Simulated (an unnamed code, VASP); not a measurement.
**Two plane-wave programs on Hg**

The input INCAR:

```
ALGO = Normal
EDIFF = 1E-6
ENCUT = 520
GGA = CA
ISIF = 2
ISMEAR = -1
LASPH = T
LCHARG = F
LREAL = F
LWAVE = F
NBANDS = 12
NELM = 80
PREC = Accurate
SIGMA = 0.1
```

Contents of KPOINTS:

```
k-points
0
Gamma
  14 14 14
```

Contents of POSCAR:

```
Hg
1.0
   -1.7030173874      1.7030173874      1.7030173874
    1.7030173874     -1.7030173874      1.7030173874
    1.7030173874      1.7030173874     -1.7030173874
Hg
1
Direct
    0.0000000000      0.0000000000      0.0000000000
```

Input for the unnamed code:

```yaml
crystal:
  lattice:
    - [-1.7030173874, 1.7030173874, 1.7030173874]
    - [1.7030173874, -1.7030173874, 1.7030173874]
    - [1.7030173874, 1.7030173874, -1.7030173874]
  atoms:
    - { symbol: Hg, position: [0.0, 0.0, 0.0] }
hamiltonian:
  xc: lda
  pseudopotentials:
    kind: paw
    paw:
      Hg: "pseudopotentials/Hg.paw"
basis:
  ecutwfc: 420
  fft_grid_basis: typed
kpoints:
  mp_grid: { grid: [14, 14, 14], shift: [0, 0, 0] }
magnetization:
  spin_polarized: false
scf:
  occupations: { method: fermi_dirac, width: 0.1 }
  lower_state_search: "off"
output:
  stress: true
  write_density: true
  write_potential: true
  elf: true
  volumetric_format: npy
```

Alike in both runs: task single point; functional LDA; k mesh 14 × 14 × 14; occupations fermi-dirac, width 0.1 eV; no spin polarisation.

|  | VASP | unnamed code |
| --- | --- | --- |
| version | VASP 6.6.1 | unnamed code |
| potentials or method | VASP PAW LDA potentials, release 64 (Hg) | plane waves (420 eV) with PAW, scalar-relativistic |
| plane-wave cutoff (eV) | 520 | 420 |
| valence electrons in the cell | 12 | 20 |

VASP gave:

* pressure (GPa): 11.5

**Question.** What did the unnamed code give for the same quantities?

**Answer.** Pressure (GPa): 10.2.

The unnamed code warns that its potentials were made for another functional, while VASP's fit it. LDA's correlation is that of Perdew and Zunger in VASP and of Perdew and Wang (1992) in the unnamed code. VASP's potentials hold 12 valence electrons a cell and the unnamed code's 20, so a difference there can come from the potentials and not from the codes.

Spin-orbit coupling is off throughout.

Cost of the runs:

- unnamed code: 1.1 s of wall time on 2 threads of an Arm Neoverse V2.

Each time is that of a single run on a shared host, so it is rough. A run may also have computed things that aren't shown. The unnamed code was a development build. These times show the scale of the cost.
